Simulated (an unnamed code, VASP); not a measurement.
AlP in VASP and in the unnamed code

INCAR

```
SYSTEM = AlP
PREC     = Accurate       ! precision mode
ENCUT    = 500            ! plane-wave cutoff, eV
EDIFF    = 1E-7           ! SCF threshold, eV
ISMEAR   = -1             ! smearing method
SIGMA    = 0.1            ! smearing width, eV
LREAL    = .False.        ! projectors in reciprocal space
LASPH    = .True.         ! aspherical terms in the spheres
NELM     = 120            ! most SCF steps
ALGO     = Normal         ! electronic algorithm
ISIF     = 3              ! what is computed and relaxed
LWAVE    = .False.        ! write WAVECAR
LCHARG   = .False.        ! write CHGCAR
IBRION   = 2              ! ionic algorithm
NSW      = 100            ! ionic steps
EDIFFG   = -0.002         ! ionic threshold
GGA_COMPAT= .False.      
NELMIN   = 4
```

Contents of KPOINTS:

```
Automatic mesh
0
Gamma
  12 12 12
  0 0 0
```

Contents of POSCAR:

```
AlP
1.0
    0.0000000000      2.7255000000      2.7255000000
    2.7255000000      0.0000000000      2.7255000000
    2.7255000000      2.7255000000      0.0000000000
Al P
1 1
Direct
    0.0000000000      0.0000000000      0.0000000000
    0.7500000000      0.7500000000      0.7500000000
```

Input for the unnamed code:

```yaml
crystal:
  lattice:
    - [0.0, 2.7255, 2.7255]
    - [2.7255, 0.0, 2.7255]
    - [2.7255, 2.7255, 0.0]
  atoms:
    - { symbol: Al, position: [0.0, 0.0, 0.0] }
    - { symbol: P, position: [0.75, 0.75, 0.75] }
kpoints:
  mp_grid: { grid: [12, 12, 12] }
scf:
  occupations: { method: fermi_dirac, width: 0.1 }
hamiltonian:
  xc: lda
  pseudopotentials: { kind: paw }
relax:
  f_tol: 0.002
  max_steps: 80
  cell: {}
output:
  forces: true
  stress: true
```

Alike in both runs: task relaxation of cell and atoms; functional LDA; k mesh 12 × 12 × 12; occupations fermi-dirac, width 0.1 eV; no spin polarisation.

```csv
,VASP,unnamed code
version,VASP 6.6.1,unnamed code
potentials or method,"VASP PAW LDA potentials, release 64 (Al, P)","PAW with the unnamed code's default frozen-core files, scalar-relativistic"
plane-wave cutoff (eV),500,420
valence electrons in the cell,8,8
```

The unnamed code gave:

- relaxed volume (Å³/atom): 20.06
- relaxed length of the cell vector where the two differ most in proportion (Å): 3.842

Problem. What did VASP give for the same quantities?

Solution. Relaxed volume (Å³/atom): 20.07; relaxed length of the cell vector where the two differ most in proportion (Å): 3.843.

LDA's correlation is that of Perdew and Zunger in VASP and of Perdew and Wang (1992) in the unnamed code.

How long it took:

|  | VASP | unnamed code |
| --- | --- | --- |
| wall time | not given | 6.7 s |
| run on | 1 core | 1 thread |
| processor | Intel Xeon 8259CL | Arm Neoverse V2 |
| launch command | `mpirun -np 1 vasp_std > vasp.out` | `dft run input.yaml --threads 1 --pin off --max-ram 3072MiB --backend cpu --events-out ev --progress --plain --runs-dir out` |

Each run was timed once on a shared host, so it is rough. The unnamed code's time covers its whole relaxation, of 4 steps. The unnamed code was a development build.
